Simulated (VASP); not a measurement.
# ZnO (P6_3mc) in VASP: a series of runs

The runs below take ZnO through single point, with PBE.

All numbers are computed with VASP 6.6.1; they aren't measurements. Logs are shortened: lines on timing, memory, paths and dates and some standing lists are left out, and cuts for length are marked.

### 1 The cell of the first run

Symmetry: P6_3mc, No. 186, hexagonal system. The conventional cell has a = 3.249 Å, b = 3.249 Å, c = 5.204 Å, α = 90.00°, β = 90.00°, γ = 120.00°. Zn (site symmetry 3m) has 4 O at 1.97 to 1.99 Å within 2.6 Å. Within 2.6 Å of O (site symmetry 3m) lie 4 Zn at 1.97 to 1.99 Å.

### 2 Single point, PBE

File INCAR:

```
SYSTEM = ZnO
PREC = Accurate
ENCUT = 600
EDIFF = 1E-6
ISMEAR = 0
SIGMA = 0.05
LREAL = .False.
LASPH = .True.
NELM = 120
ALGO = Normal
ISIF = 2
LWAVE = .False.
LCHARG = .True.
GGA = PE
LELF = .True.
LVHAR = .True.
NBANDS = 26
GGA_COMPAT = .False.
```

File KPOINTS:

```
Automatic mesh
0
Gamma
  12 12 8
  0 0 0
```

File POSCAR:

```
ZnO
1.0
    3.2493988647      0.0000000000      0.0000000000
   -1.6246994323      2.8140619638      0.0000000000
    0.0000000000      0.0000000000      5.2038002255
Zn O
2 2
Direct
    0.3333333333      0.6666666667      0.0000000000
    0.6666666667      0.3333333333      0.5000000000
    0.3333333333      0.6666666667      0.3821000000
    0.6666666667      0.3333333333      0.8821000000
```

Potentials or basis: VASP PAW PBE potentials, release 64 (Zn, O).

Command:

```
$ cat potpaw_PBE.64/Zn/POTCAR potpaw_PBE.64/O/POTCAR > POTCAR
$ mpirun -np 1 vasp_std > vasp.out
```

OUTCAR:

```text
SYSTEM = ZnO
   PREC = Accurate
   ENCUT = 600
   EDIFF = 1E-6
   ISMEAR = 0
   LREAL = .False.
   LASPH = .True.
   NELM = 120
   ISIF = 2
   GGA = PE

 ion  position               nearest neighbor table
   1  0.333  0.667  0.000-   4 1.97   4 1.97   4 1.97   3 1.99
   2  0.667  0.333  0.500-   3 1.97   3 1.97   3 1.97   4 1.99
   3  0.333  0.667  0.382-   2 1.97   2 1.97   2 1.97   1 1.99
   4  0.667  0.333  0.882-   1 1.97   1 1.97   1 1.97   2 1.99

  LATTYP: Found a hexagonal cell.
 ALAT       =     3.2493988647
 C/A-ratio  =     1.6014655148

  Lattice vectors:

 A1 = (   3.2493988647,   0.0000000000,   0.0000000000)
 A2 = (  -1.6246994323,   2.8140619638,   0.0000000000)
 A3 = (   0.0000000000,   0.0000000000,   5.2038002255)

Analysis of symmetry for initial positions (statically):
=====================================================================
 Subroutine PRICEL returns:
 Original cell was already a primitive cell.

 Routine SETGRP: Setting up the symmetry group for a
 hexagonal supercell.

 Subroutine GETGRP returns: Found 12 space group operations
 (whereof  6 operations were pure point group operations)
 out of a pool of 24 trial point group operations.

The static configuration has the point symmetry C_3v.
 The point group associated with its full space group is C_6v.

Analysis of symmetry for dynamics (positions and initial velocities):
=====================================================================
 Subroutine PRICEL returns:
 Original cell was already a primitive cell.

 Routine SETGRP: Setting up the symmetry group for a
 hexagonal supercell.

 Subroutine GETGRP returns: Found 12 space group operations
 (whereof  6 operations were pure point group operations)
 out of a pool of 24 trial point group operations.

The dynamic configuration has the point symmetry C_3v.
 The point group associated with its full space group is C_6v.

 Subroutine INISYM returns: Found 12 space group operations
 (whereof  6 operations are pure point group operations),
 and found     1 'primitive' translations

----------------------------------------------------------------------------------------

                                     Primitive cell

  volume of cell :      47.5836

  direct lattice vectors                    reciprocal lattice vectors
     3.249398865  0.000000000  0.000000000     0.307749230  0.177679101  0.000000000
    -1.624699432  2.814061964  0.000000000     0.000000000  0.355358202  0.000000000
     0.000000000  0.000000000  5.203800226     0.000000000  0.000000000  0.192167254

  length of vectors
     3.249398865  3.249398865  5.203800226     0.355358202  0.355358202  0.192167254

  position of ions in fractional coordinates (direct lattice)
     0.333333333  0.666666667  0.000000000
     0.666666667  0.333333333  0.500000000
     0.333333333  0.666666667  0.382100000
     0.666666667  0.333333333  0.882100000

  ion indices of the primitive-cell ions
   primitive index   ion index
                 1           1
                 2           2
                 3           3
                 4           4

----------------------------------------------------------------------------------------

 KPOINTS: Automatic mesh

Automatic generation of k-mesh.
 Grid dimensions read from file:
 generate k-points for:   12   12    8

 Generating k-lattice:

  Cartesian coordinates                     Fractional coordinates (reciprocal lattice)
     0.025645769  0.014806592  0.000000000     0.083333333  0.000000000  0.000000000
     0.000000000  0.029613184  0.000000000     0.000000000  0.083333333  0.000000000
     0.000000000  0.000000000  0.024020907     0.000000000  0.000000000  0.125000000

  Length of vectors
     0.029613184  0.029613184  0.024020907

  Shift w.r.t. Gamma in fractional coordinates (k-lattice)
     0.000000000  0.000000000  0.000000000

 Subroutine IBZKPT returns following result:
 ===========================================

 Found     95 irreducible k-points:

 Following reciprocal coordinates:
            Coordinates               Weight
  0.000000  0.000000  0.000000      1.000000
  0.083333  0.000000  0.000000      6.000000
  0.166667 -0.000000  0.000000      6.000000
  0.250000 -0.000000  0.000000      6.000000
  0.333333  0.000000  0.000000      6.000000
  0.416667 -0.000000  0.000000      6.000000
[... 16 lines left out ...]
  0.250000 -0.000000  0.125000     12.000000
  0.333333  0.000000  0.125000     12.000000
 [... further k-points ...]
   k-points           NKPTS =     95   k-points in BZ     NKDIM =     95   number of bands    NBANDS=     26
   number of dos      NEDOS =    301   number of ions     NIONS =      4
   total plane-waves  NPLWV =  32928
   dimension x,y,z NGX =    28 NGY =   28 NGZ =   42
   dimension x,y,z NGXF=    56 NGYF=   56 NGZF=   84
   ions per type =               2   2
   NGX,Y,Z   is equivalent  to a cutoff of  14.33, 14.33, 13.42 a.u.
   NGXF,Y,Z  is equivalent  to a cutoff of  28.65, 28.65, 26.84 a.u.
 SYSTEM =  ZnO
   PREC   = accura    normal or accurate (medium, high low for compatibility)
   ISTART =      0    job   : 0-new  1-cont  2-samecut
   ICHARG =      2    charge: 1-file 2-atom 10-const
   ISPIN  =      1    spin polarized calculation?
   LNONCOLLINEAR =      F non collinear calculations
   LSORBIT =      F    spin-orbit coupling
   LASPH  =      T    aspherical Exc in radial PAW
   ENCUT  =  600.0 eV  44.10 Ry    6.64 a.u.   6.49  6.49 10.39*2*pi/ulx,y,z
   NELM   =    120;   NELMIN=  2; NELMDL= -5     # of ELM steps
   EDIFF  = 0.1E-05   stopping-criterion for ELM
   LREAL  =      F    real-space projection
   EDIFFG = 0.1E-04   stopping-criterion for IOM
   NSW    =      0    number of steps for IOM
   IBRION =     -1    ionic relax: 0-MD 1-quasi-New 2-CG
   NFREE  =      0    steps in history (QN), initial steepest desc. (CG)
   ISIF   =      2    stress and relaxation
   ISYM   =      2    0-nonsym 1-usesym 2-fastsym
   POTIM  = 0.5000    time-step for ionic-motion
   TEBEG  =    0.0;   TEEND  =   0.0 temperature during run
   PSTRESS=    0.0 pullay stress
   NELECT =      36.0000    total number of electrons
   NUPDOWN=      -1.0000    fix difference up-down
   EMIN   =  10.00;   EMAX   =-10.00  energy-range for DOS
   EFERMI =   0.00;   METHOD = LEGACY
   ISMEAR =     0;   SIGMA  =   0.05  broadening in eV -4-tet -1-fermi 0-gaus
   EFERMI_NEDOS =   21; number of points for ismear=-14 and -15
   IALGO  =     38    algorithm
   IMIX   =      4    mixing-type and parameters
     AMIX     =   0.40;   BMIX     =  1.00
     AMIX_MAG =   1.60;   BMIX_MAG =  1.00
  volume/ion in A,a.u.               =      11.90        80.28
  Fermi-wavevector in a.u.,A,eV,Ry     =   1.491729  2.818959 30.276433  2.225255
  Thomas-Fermi vector in A             =   2.604347
   LORBIT       =      0    0 simple, 1 ext, 2 COOP (PROOUT), +10 PAW based schemes
   GGA     = PE    functional components
   LHFCALC =     F    Hartree Fock is set to
   AEXX    =    0.0000 exact exchange contribution
   IVDW    =     0    specifies the selected vdW correction
   LEPSILON=     F    determine dielectric tensor
   LRPA    =     F    only Hartree local field effects (RPA)
 non-spin polarized calculation
 Gauss-broadening in eV      SIGMA  =   0.05
  energy-cutoff  :      600.00
  volume of cell :       47.58
 maximum number of plane-waves:      1617
 NGX is ok and might be reduce to    28

 number of electron      36.0000006 magnetization

 Free energy of the ion-electron system (eV)
  ---------------------------------------------------
  ext. energy  EPLUGINS =         0.00000000
  ---------------------------------------------------
  free energy    TOTEN  =       -17.82641192 eV

  energy without entropy =      -17.82641192  energy(sigma->0) =      -17.82641192

 E-fermi :   1.4124     XC(G=0): -10.9127

 val. band max:        1.2060139981   @ k =   0.0000   0.0000   0.0000
 cond. band min:       1.9967695052   @ k =   0.0000   0.0000   0.0000
 fundamental gap:      0.7907555070
 Fermi energy:         1.4123718365

 k-point     1 :       0.0000    0.0000    0.0000
  band No.  band energies     occupation
      1     -16.8886      2.00000
      2     -16.1591      2.00000
      3      -4.5013      2.00000
      4      -4.5013      2.00000
      5      -4.4144      2.00000
      6      -4.4051      2.00000
[... 18 lines left out ...]
     25      15.3178      0.00000
     26      15.3178      0.00000

 k-point     2 :       0.0833    0.0000    0.0000
  band No.  band energies     occupation
      1     -16.8503      2.00000
      2     -16.1422      2.00000
      3      -4.5462      2.00000
      4      -4.4780      2.00000
      5      -4.3905      2.00000
      6      -4.3579      2.00000
[... 18 lines left out ...]
     25      15.4177      0.00000
     26      15.4240      0.00000

 k-point     3 :       0.1667   -0.0000    0.0000
  band No.  band energies     occupation
      1     -16.7425      2.00000
      2     -16.0974      2.00000
      3      -4.6506      2.00000
      4      -4.4162      2.00000
      5      -4.3767      2.00000
      6      -4.3036      2.00000
[... 18 lines left out ...]
     25      15.2823      0.00000
     26      15.5365      0.00000

 k-point     4 :       0.2500   -0.0000    0.0000
  band No.  band energies     occupation
      1     -16.5861      2.00000
      2     -16.0410      2.00000
      3      -4.7550      2.00000
      4      -4.4086      2.00000
      5      -4.3394      2.00000
      6      -4.2012      2.00000
[... 18 lines left out ...]
     25      14.5592      0.00000
     26      15.4128      0.00000
[... 496 lines left out ...]
      1     -16.7187      2.00000
      2     -16.1227      2.00000
      3      -4.6668      2.00000
      4      -4.4431      2.00000
      5      -4.4113      2.00000
      6      -4.3241      2.00000
[... 18 lines left out ...]
     25      14.7503      0.00000
     26      15.4048      0.00000

 k-point    23 :       0.2500   -0.0000    0.1250
  band No.  band energies     occupation
      1     -16.5655      2.00000
      2     -16.0617      2.00000
      3      -4.7722      2.00000
      4      -4.4691      2.00000
      5      -4.3320      2.00000
      6      -4.2173      2.00000
[... 18 lines left out ...]
     25      14.5573      0.00000
     26      15.3304      0.00000

 k-point    24 :       0.3333    0.0000    0.1250
  band No.  band energies     occupation
      1     -16.3972      2.00000
      2     -16.0104      2.00000
      3      -4.8212      2.00000
      4      -4.5069      2.00000
      5      -4.2647      2.00000
      6      -4.0876      2.00000
[... 18 lines left out ...]
     25      14.6553      0.00000
     26      15.2519      0.00000

 [... further k-points ...]

------------------------ aborting loop because EDIFF is reached ----------------------------------------

  FORCE on cell =-STRESS in cart. coord.  units (eV):
  Direction    XX          YY          ZZ          XY          YZ          ZX
  --------------------------------------------------------------------------------------
  -------------------------------------------------------------------------------------
  Total        1.7136720      1.7136720      1.7911210      0.0000000      0.0000000      0.0000000
  in kB       57.7006873     57.7006873     60.3084549      0.0000000      0.0000000      0.0000000
  external PRESSURE =      58.5699432 kB  Pullay stress =       0.0000000 kB

 VOLUME and BASIS-vectors are now :
 -----------------------------------------------------------------------------
  energy-cutoff  :      600.00
  volume of cell :       47.58
      direct lattice vectors                 reciprocal lattice vectors
     3.249398865  0.000000000  0.000000000     0.307749230  0.177679101  0.000000000
    -1.624699432  2.814061964  0.000000000     0.000000000  0.355358202  0.000000000
     0.000000000  0.000000000  5.203800226     0.000000000  0.000000000  0.192167254

 POSITION                                       TOTAL-FORCE (eV/Angst)
 -----------------------------------------------------------------------------------
     -0.00000      1.87604      0.00000         0.000000     -0.000000      0.032342
      1.62470      0.93802      2.60190        -0.000000     -0.000000      0.032342
     -0.00000      1.87604      1.98837         0.000000      0.000000     -0.032342
      1.62470      0.93802      4.59027        -0.000000      0.000000     -0.032342
 -----------------------------------------------------------------------------------
    total drift:                               -0.000000     -0.000000     -0.000777

  FREE ENERGIE OF THE ION-ELECTRON SYSTEM (eV)
  ---------------------------------------------------
  free  energy   TOTEN  =       -17.8264119169 eV

  energy  without entropy=      -17.8264119169  energy(sigma->0) =      -17.82641192
```

Run time: 4.4 min. Hardware: 1 thread of Intel Xeon 8259CL, shared host; peak memory 0.25 GiB.

What came out:

```
Free energy            : -17.8264 eV
Pressure               : 5.9 GPa
Largest force          : 0.032 eV/Å
Band gap on the k mesh : 0.79 eV
```

Forces on the atoms (eV/Å):
```
Zn   0.000  0.000  0.032
Zn   0.000  0.000  0.032
O    0.000  0.000 -0.032
O    0.000  0.000 -0.032
```

Stress tensor (GPa, compression positive):
```
5.77 0.00 0.00
0.00 5.77 0.00
0.00 0.00 6.03
```

Levels at points of the mesh, in eV from the valence-band top:
| k point | band 14 | band 15 | band 16 | band 17 | band 18 | band 19 | band 20 | band 21 | band 22 | band 23 |
| --- | --- | --- | --- | --- | --- | --- | --- | --- | --- | --- |
| (0.00, 0.00, 0.00) | -0.79 | -0.79 | -0.09 | 0.00 | 0.00 | 0.79 | 5.19 | 8.25 | 12.84 | 12.84 |
| (0.50, 0.00, 0.00) | -3.58 | -2.81 | -2.28 | -1.27 | -0.86 | 5.78 | 6.86 | 7.64 | 8.47 | 10.60 |
| (0.00, 0.00, 0.50) | -2.23 | -0.39 | -0.39 | -0.39 | -0.39 | 3.46 | 3.46 | 10.09 | 10.09 | 13.13 |
| (0.50, 0.00, 0.50) | -3.76 | -1.53 | -1.53 | -1.34 | -1.34 | 5.72 | 5.72 | 8.43 | 8.43 | 11.27 |

Caveat: the cell stands under pressure; semilocal functionals underestimate gaps, and a narrow one can read as zero. A k mesh can miss the band edges.

### 3 Single point, PBE

File INCAR:

```
ALGO = Normal ; EDIFF = 1E-6
ENCUT = 600 ; GGA = PE
GGA_COMPAT = F ; ISIF = 2
ISMEAR = 0 ; LASPH = T
LCHARG = F ; LREAL = F
LWAVE = F ; NBANDS = 26
NELM = 120 ; PREC = Accurate
SIGMA = 0.05
```

File KPOINTS:

```
k-points
0
Gamma
  12 12 8
```

POSCAR is that of step 2.

Potentials or basis: VASP PAW PBE potentials, release 64 (Zn, O).

Command:

```
$ cat potpaw_PBE.64/Zn/POTCAR potpaw_PBE.64/O/POTCAR > POTCAR
$ mpirun -np 1 vasp_std > vasp.out
```

It took 4.1 min on 1 thread of Intel Xeon 8259CL, shared host; peak memory 0.25 GiB.

The run converged. Its results:

- Free energy: -17.8264 eV
- Pressure: 5.9 GPa
- Largest force: 0.032 eV/Å
- Band gap on the k mesh: 0.79 eV

Forces on the atoms (eV/Å):
```
Zn   0.000  0.000  0.032
Zn   0.000  0.000  0.032
O    0.000  0.000 -0.032
O    0.000  0.000 -0.032
```

Stress tensor (GPa, compression positive):
```
5.77 0.00 0.00
0.00 5.77 0.00
0.00 0.00 6.03
```

Levels at points of the mesh, in eV from the valence-band top:
```
           k point  band 16  band 17  band 18  band 19  band 20  band 21
(0.00, 0.00, 0.00)    -0.09     0.00     0.00     0.79     5.19     8.25
(0.50, 0.00, 0.00)    -2.28    -1.27    -0.86     5.78     6.86     7.64
(0.00, 0.00, 0.50)    -0.39    -0.39    -0.39     3.46     3.46    10.09
(0.50, 0.00, 0.50)    -1.53    -1.34    -1.34     5.72     5.72     8.43
```

Caveat: the cell stands under pressure; semilocal functionals underestimate gaps, and a narrow one can read as zero. Expect the measured gap to be larger: semilocal functionals such as PBE lack the derivative discontinuity.
